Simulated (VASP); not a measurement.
# Hf2SiO4 (Fd-3m) in VASP: relaxation of cell and atoms with PBE

Aim: the relaxation of cell and atoms of Hf2SiO4 with PBE.

All numbers are computed with VASP 6.6.1; they aren't measurements. Logs are shortened: lines on timing, memory, paths and dates and some standing lists are left out, and cuts for length are marked.

## Step 1: The cell of the first run

The structure is cubic, space group Fd-3m (No. 227). The conventional cell has a = 8.677 Å, b = 8.677 Å, c = 8.677 Å, α = 90.00°, β = 90.00°, γ = 90.00°. Within 3.1 Å of Hf (site symmetry -3m) lie 6 O at 2.31 Å and 6 Hf at 3.07 Å. Si (site symmetry -43m) has 4 O at 1.65 Å within 2.2 Å. O (site symmetry 3m) has 1 Si at 1.65 Å within 2.2 Å.

## Step 2: Relaxation of cell and atoms, PBE

INCAR

```
PREC = Accurate
ENCUT = 600
EDIFF = 1E-6
ISMEAR = 0
SIGMA = 0.1
LREAL = F
LASPH = T
NELM = 80
ALGO = Normal
ISIF = 3
LWAVE = F
LCHARG = F
GGA = PE
IBRION = 2
NSW = 100
EDIFFG = -0.01
```

KPOINTS

```
regular mesh
0
Gamma
  6 6 6
```

POSCAR

```
Hf2SiO4
1.0
    0.0000000000      4.3384823021      4.3384823021
    4.3384823021      0.0000000000      4.3384823021
    4.3384823021      4.3384823021      0.0000000000
Hf Si O
4 2 8
Direct
    0.1250000000      0.6250000000      0.6250000000
    0.6250000000      0.1250000000      0.6250000000
    0.6250000000      0.6250000000      0.1250000000
    0.6250000000      0.6250000000      0.6250000000
    0.2500000000      0.2500000000      0.2500000000
    0.0000000000      0.0000000000      0.0000000000
    0.3597008003      0.3597008003      0.9208975992
    0.3597008003      0.9208975992      0.3597008003
    0.9208975992      0.3597008003      0.3597008003
    0.3597008003      0.3597008003      0.3597008003
    0.3291024008      0.8902991997      0.8902991997
    0.8902991997      0.3291024008      0.8902991997
    0.8902991997      0.8902991997      0.3291024008
    0.8902991997      0.8902991997      0.8902991997
```

Potentials or basis: VASP PAW PBE potentials, release 64 (Hf_pv, Si, O).

On the command line:

```console
> cat potpaw_PBE.64/Hf_pv/POTCAR potpaw_PBE.64/Si/POTCAR potpaw_PBE.64/O/POTCAR > POTCAR
> mpirun -np 1 vasp_std > vasp.out
```

OUTCAR:

```text
PREC = Accurate
   ENCUT = 600
   EDIFF = 1E-6
   ISMEAR = 0
   LREAL = F
   LASPH = T
   NELM = 80
   ISIF = 3
   GGA = PE
   IBRION = 2
   NSW = 100
   EDIFFG = -0.01

 ion  position               nearest neighbor table
   1  0.125  0.625  0.625-  10 2.31  14 2.31   7 2.31  12 2.31  13 2.31   8 2.31   4 3.07   3 3.07
                             2 3.07   2 3.07   3 3.07   4 3.07
   2  0.625  0.125  0.625-  10 2.31  14 2.31   7 2.31  11 2.31  13 2.31   9 2.31   4 3.07   3 3.07
                             1 3.07   3 3.07   4 3.07   1 3.07
   3  0.625  0.625  0.125-  10 2.31  14 2.31   8 2.31  11 2.31  12 2.31   9 2.31   4 3.07   1 3.07
                             2 3.07   4 3.07   2 3.07   1 3.07
   4  0.625  0.625  0.625-   7 2.31   8 2.31   9 2.31  11 2.31  12 2.31  13 2.31   1 3.07   2 3.07
                             3 3.07   3 3.07   2 3.07   1 3.07
   5  0.250  0.250  0.250-   7 1.65   8 1.65   9 1.65  10 1.65
   6  0.000  0.000  0.000-  11 1.65  12 1.65  13 1.65  14 1.65
   7  0.360  0.360  0.921-   5 1.65   4 2.31   1 2.31   2 2.31
   8  0.360  0.921  0.360-   5 1.65   4 2.31   1 2.31   3 2.31
   9  0.921  0.360  0.360-   5 1.65   4 2.31   2 2.31   3 2.31
  10  0.360  0.360  0.360-   5 1.65   2 2.31   3 2.31   1 2.31
  11  0.329  0.890  0.890-   6 1.65   4 2.31   2 2.31   3 2.31
  12  0.890  0.329  0.890-   6 1.65   4 2.31   1 2.31   3 2.31
  13  0.890  0.890  0.329-   6 1.65   4 2.31   1 2.31   2 2.31
  14  0.890  0.890  0.890-   6 1.65   2 2.31   3 2.31   1 2.31

  LATTYP: Found a face centered cubic cell.
 ALAT       =     8.6769646042

  Lattice vectors:

 A1 = (   0.0000000000,   4.3384823021,   4.3384823021)
 A2 = (   4.3384823021,   0.0000000000,   4.3384823021)
 A3 = (   4.3384823021,   4.3384823021,   0.0000000000)

Analysis of symmetry for initial positions (statically):
=====================================================================
 Subroutine PRICEL returns:
 Original cell was already a primitive cell.

 Routine SETGRP: Setting up the symmetry group for a
 face centered cubic supercell.

 Subroutine GETGRP returns: Found 48 space group operations
 (whereof 24 operations were pure point group operations)
 out of a pool of 48 trial point group operations.

The static configuration has the point symmetry T_d .
 The point group associated with its full space group is O_h .

Analysis of symmetry for dynamics (positions and initial velocities):
=====================================================================
 Subroutine PRICEL returns:
 Original cell was already a primitive cell.

 Routine SETGRP: Setting up the symmetry group for a
 face centered cubic supercell.

 Subroutine GETGRP returns: Found 48 space group operations
 (whereof 24 operations were pure point group operations)
 out of a pool of 48 trial point group operations.

The dynamic configuration has the point symmetry T_d .
 The point group associated with its full space group is O_h .

 Subroutine INISYM returns: Found 48 space group operations
 (whereof 24 operations are pure point group operations),
 and found     1 'primitive' translations

----------------------------------------------------------------------------------------

                                     Primitive cell

  volume of cell :     163.3215

  direct lattice vectors                    reciprocal lattice vectors
     0.000000000  4.338482302  4.338482302    -0.115247675  0.115247675  0.115247675
     4.338482302  0.000000000  4.338482302     0.115247675 -0.115247675  0.115247675
     4.338482302  4.338482302  0.000000000     0.115247675  0.115247675 -0.115247675

  length of vectors
     6.135540512  6.135540512  6.135540512     0.199614829  0.199614829  0.199614829

  position of ions in fractional coordinates (direct lattice)
     0.125000000  0.625000000  0.625000000
     0.625000000  0.125000000  0.625000000
     0.625000000  0.625000000  0.125000000
     0.625000000  0.625000000  0.625000000
     0.250000000  0.250000000  0.250000000
     0.000000000  0.000000000  0.000000000
     0.359700800  0.359700800  0.920897599
     0.359700800  0.920897599  0.359700800
     0.920897599  0.359700800  0.359700800
     0.359700800  0.359700800  0.359700800
     0.329102401  0.890299200  0.890299200
     0.890299200  0.329102401  0.890299200
     0.890299200  0.890299200  0.329102401
     0.890299200  0.890299200  0.890299200

  ion indices of the primitive-cell ions
   primitive index   ion index
                 1           1
                 2           2
                 3           3
                 4           4
                 5           5
                 6           6
                 7           7
                 8           8
                 9           9
                10          10
                11          11
                12          12
                13          13
                14          14

----------------------------------------------------------------------------------------

 KPOINTS: regular mesh

Automatic generation of k-mesh.
 Grid dimensions read from file:
 generate k-points for:    6    6    6

 Generating k-lattice:

  Cartesian coordinates                     Fractional coordinates (reciprocal lattice)
    -0.019207946  0.019207946  0.019207946     0.166666667  0.000000000  0.000000000
     0.019207946 -0.019207946  0.019207946     0.000000000  0.166666667  0.000000000
     0.019207946  0.019207946 -0.019207946     0.000000000  0.000000000  0.166666667

  Length of vectors
     0.033269138  0.033269138  0.033269138

  Shift w.r.t. Gamma in fractional coordinates (k-lattice)
     0.000000000  0.000000000  0.000000000

 Subroutine IBZKPT returns following result:
 ===========================================

 Found     16 irreducible k-points:

 Following reciprocal coordinates:
            Coordinates               Weight
  0.000000  0.000000  0.000000      1.000000
  0.166667  0.000000  0.000000      8.000000
  0.333333  0.000000  0.000000      8.000000
  0.500000  0.000000  0.000000      4.000000
  0.166667  0.166667  0.000000      6.000000
  0.333333  0.166667  0.000000     24.000000
[... 8 lines left out ...]
 -0.333333  0.333333  0.166667     24.000000
 -0.333333  0.500000  0.166667     12.000000
   k-points           NKPTS =     16   k-points in BZ     NKDIM =     16   number of bands    NBANDS=     57
   number of dos      NEDOS =    301   number of ions     NIONS =     14
   total plane-waves  NPLWV = 125000
   dimension x,y,z NGX =    50 NGY =   50 NGZ =   50
   dimension x,y,z NGXF=   100 NGYF=  100 NGZF=  100
   ions per type =               4   2   8
   NGX,Y,Z   is equivalent  to a cutoff of  13.55, 13.55, 13.55 a.u.
   NGXF,Y,Z  is equivalent  to a cutoff of  27.10, 27.10, 27.10 a.u.
 SYSTEM =  unknown system
   PREC   = accura    normal or accurate (medium, high low for compatibility)
   ISTART =      0    job   : 0-new  1-cont  2-samecut
   ICHARG =      2    charge: 1-file 2-atom 10-const
   ISPIN  =      1    spin polarized calculation?
   LNONCOLLINEAR =      F non collinear calculations
   LSORBIT =      F    spin-orbit coupling
   LASPH  =      T    aspherical Exc in radial PAW
   ENCUT  =  600.0 eV  44.10 Ry    6.64 a.u.  12.25 12.25 12.25*2*pi/ulx,y,z
   NELM   =     80;   NELMIN=  2; NELMDL= -5     # of ELM steps
   EDIFF  = 0.1E-05   stopping-criterion for ELM
   LREAL  =      F    real-space projection
   EDIFFG = -.1E-01   stopping-criterion for IOM
   NSW    =    100    number of steps for IOM
   IBRION =      2    ionic relax: 0-MD 1-quasi-New 2-CG
   NFREE  =      1    steps in history (QN), initial steepest desc. (CG)
   ISIF   =      3    stress and relaxation
   ISYM   =      2    0-nonsym 1-usesym 2-fastsym
   POTIM  = 0.5000    time-step for ionic-motion
   TEBEG  =    0.0;   TEEND  =   0.0 temperature during run
   PSTRESS=    0.0 pullay stress
   NELECT =      96.0000    total number of electrons
   NUPDOWN=      -1.0000    fix difference up-down
   EMIN   =  10.00;   EMAX   =-10.00  energy-range for DOS
   EFERMI =   0.00;   METHOD = LEGACY
   ISMEAR =     0;   SIGMA  =   0.10  broadening in eV -4-tet -1-fermi 0-gaus
   EFERMI_NEDOS =   21; number of points for ismear=-14 and -15
   IALGO  =     38    algorithm
   IMIX   =      4    mixing-type and parameters
     AMIX     =   0.40;   BMIX     =  1.00
     AMIX_MAG =   1.60;   BMIX_MAG =  1.00
  volume/ion in A,a.u.               =      11.67        78.72
  Fermi-wavevector in a.u.,A,eV,Ry     =   1.371358  2.591490 25.587415  1.880622
  Thomas-Fermi vector in A             =   2.497062
   LORBIT       =      0    0 simple, 1 ext, 2 COOP (PROOUT), +10 PAW based schemes
   GGA     = PE    functional components
   LHFCALC =     F    Hartree Fock is set to
   AEXX    =    0.0000 exact exchange contribution
   IVDW    =     0    specifies the selected vdW correction
   LEPSILON=     F    determine dielectric tensor
   LRPA    =     F    only Hartree local field effects (RPA)
 conjugate gradient relaxation of ions
 non-spin polarized calculation
 Gauss-broadening in eV      SIGMA  =   0.10
  energy-cutoff  :      600.00
  volume of cell :      163.32
 maximum number of plane-waves:      5577
 NGX is ok and might be reduce to    50
   NGX = 25   NGY = 25   NGZ = 25

--------------------------------------- Ionic step        1  -------------------------------------------

 number of electron      96.0000006 magnetization

 Free energy of the ion-electron system (eV)
  ---------------------------------------------------
  ext. energy  EPLUGINS =         0.00000000
  ---------------------------------------------------
  free energy    TOTEN  =      -123.31507925 eV

  energy without entropy =     -123.29745041  energy(sigma->0) =     -123.30626483

------------------------ aborting loop because EDIFF is reached ----------------------------------------

  FORCE on cell =-STRESS in cart. coord.  units (eV):
  Direction    XX          YY          ZZ          XY          YZ          ZX
  --------------------------------------------------------------------------------------
  -------------------------------------------------------------------------------------
  Total       -2.4416173     -2.4416173     -2.4416173     -0.0000000      0.0000000      0.0000000
  in kB      -23.9521599    -23.9521599    -23.9521599     -0.0000000      0.0000000      0.0000000
  external PRESSURE =     -23.9521599 kB  Pullay stress =       0.0000000 kB
[... 177 lines left out ...]
  energy  without entropy=     -123.3161909305  energy(sigma->0) =     -123.32456962

--------------------------------------- Ionic step        5  -------------------------------------------

 number of electron      95.9999993 magnetization

 Free energy of the ion-electron system (eV)
  ---------------------------------------------------
  ext. energy  EPLUGINS =         0.00000000
  ---------------------------------------------------
  free energy    TOTEN  =      -123.33372018 eV

  energy without entropy =     -123.31692582  energy(sigma->0) =     -123.32532300

 E-fermi :   8.1446     XC(G=0): -11.5894

 val. band max:        8.0833031447   @ k =   0.0000   0.0000   0.0000
 cond. band min:       8.1578816139   @ k =  -0.3333   0.3333   0.1667
 fundamental gap:      0.0745784692
 Fermi energy:         8.1445866841

 k-point     1 :       0.0000    0.0000    0.0000
  band No.  band energies     occupation
      1     -24.1807      2.00000
      2     -23.9431      2.00000
      3     -23.9431      2.00000
      4     -23.9431      2.00000
      5     -23.7363      2.00000
      6     -23.7363      2.00000
[... 990 lines left out ...]
  FREE ENERGIE OF THE ION-ELECTRON SYSTEM (eV)
  ---------------------------------------------------
  free  energy   TOTEN  =      -123.3337201767 eV

  energy  without entropy=     -123.3169258216  energy(sigma->0) =     -123.32532300

 reached required accuracy - stopping structural energy minimisation
```

It took 30 min on 1 thread of Oxide Virtual Turin-like, shared host; peak memory 0.41 GiB.

Results:

* Free energy: -123.3337 eV
* Relaxed volume: 11.51 Å³/atom
* Relaxed cell: a = 6.107 Å, b = 6.107 Å, c = 6.107 Å, α = 60.00°, β = 60.00°, γ = 60.00°
* Space group after relaxing (to 0.1 Å): Fd-3m (No. 227)
* Energy gained by relaxing: 1.3 meV/atom
* Ionic steps: 5
* Pressure after relaxing: 0.0 GPa
* Band gap on the k mesh: zero (bands 48 and 49 overlap by 0.20 eV)

Step by step:
| step | energy change (eV) | largest force (eV/Å) | pressure (GPa) | volume (Å³) |
| --- | --- | --- | --- | --- |
| 1 | 0.0000 | 0.0867 | -2.40 | 163.32 |
| 2 | -0.0047 | 0.1147 | 2.37 | 159.23 |
| 3 | -0.0176 | 0.1027 | 0.12 | 161.11 |
| 4 | -0.0179 | 0.0891 | -0.11 | 161.07 |
| 5 | -0.0186 | 0.0001 | 0.00 | 161.09 |

Final structure:
```xyz
14
Lattice="0.0000 4.3186 4.3186 4.3186 0.0000 4.3186 4.3186 4.3186 0.0000" Properties=species:S:1:pos:R:3 pbc="T T T"
Hf    5.3983    3.2390    3.2390
Hf    3.2390    5.3983    3.2390
Hf    3.2390    3.2390    5.3983
Hf    5.3983    5.3983    5.3983
Si    2.1593    2.1593    2.1593
Si    0.0000    0.0000    0.0000
O     5.5277    5.5277    3.1096
O     5.5277    3.1096    5.5277
O     3.1096    5.5277    5.5277
O     3.1096    3.1096    3.1096
O     7.6870    5.2689    5.2689
O     5.2689    7.6870    5.2689
O     5.2689    5.2689    7.6870
O     7.6870    7.6870    7.6870
```

Caveat: spin-orbit coupling is left out, which moves the levels of the heavy elements.

The gap in the log of VASP goes by the Fermi energy; the results here count the filled bands.